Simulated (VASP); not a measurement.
Write the native input for VASP 6.6.1 that does the following.

- Task: single point
- Functional: PBE
- Potentials or basis: VASP PAW PBE potentials, release 64 (Mg, Cd, S)
- Cutoff: 600 eV
- k mesh: 5 × 5 × 5
- Occupations: gaussian, width 0.2 eV
- Spin: no spin polarisation
- Dipole correction: no
- Further INCAR settings: ALGO = Normal; EDIFF = 1e-06; NBANDS = 24

The structure of Mg3CdS2 lies in POSCAR:

```
Mg3CdS2
1.0
   -2.5593991015      2.5593991015      6.4877043451
    2.5593991015     -2.5593991015      6.4877043451
    2.5593991015      2.5593991015     -6.4877043451
Mg Cd S
3 1 2
Direct
    0.2605893877      0.2605893877      0.0000000000
    0.7394106123      0.7394106123      0.0000000000
    0.0000000000      0.0000000000      0.0000000000
    0.5000000000      0.5000000000      0.0000000000
    0.5000000000      0.0000000000      0.5000000000
    0.0000000000      0.5000000000      0.5000000000
```

The cell was generated, and may not be a known phase.

One way to write it, as run:

INCAR

```
PREC = Accurate ; ENCUT = 600
EDIFF = 1E-6 ; ISMEAR = 0
SIGMA = 0.2 ; LREAL = False
LASPH = True ; NELM = 120
ALGO = Normal ; ISIF = 2
LWAVE = False ; LCHARG = False
GGA = PE ; NBANDS = 24
GGA_COMPAT = False
```

KPOINTS

```
regular mesh
0
Gamma
  5 5 5
```

Potentials or basis: VASP PAW PBE potentials, release 64 (Mg, Cd, S).

Run with:

```bash
$ cat potpaw_PBE.64/Mg/POTCAR potpaw_PBE.64/Cd/POTCAR potpaw_PBE.64/S/POTCAR > POTCAR
$ mpirun -np 1 vasp_std > vasp.out
```

Results of the run:

The pressure is 0.1 GPa, the largest force is 0.004 eV/Å and the band gap on the k mesh is 0.31 eV (least direct gap 0.42 eV).

Wall time 3.4 min on 1 thread of Intel Xeon 8481C, with other jobs on the host, peak memory 0.54 GiB.
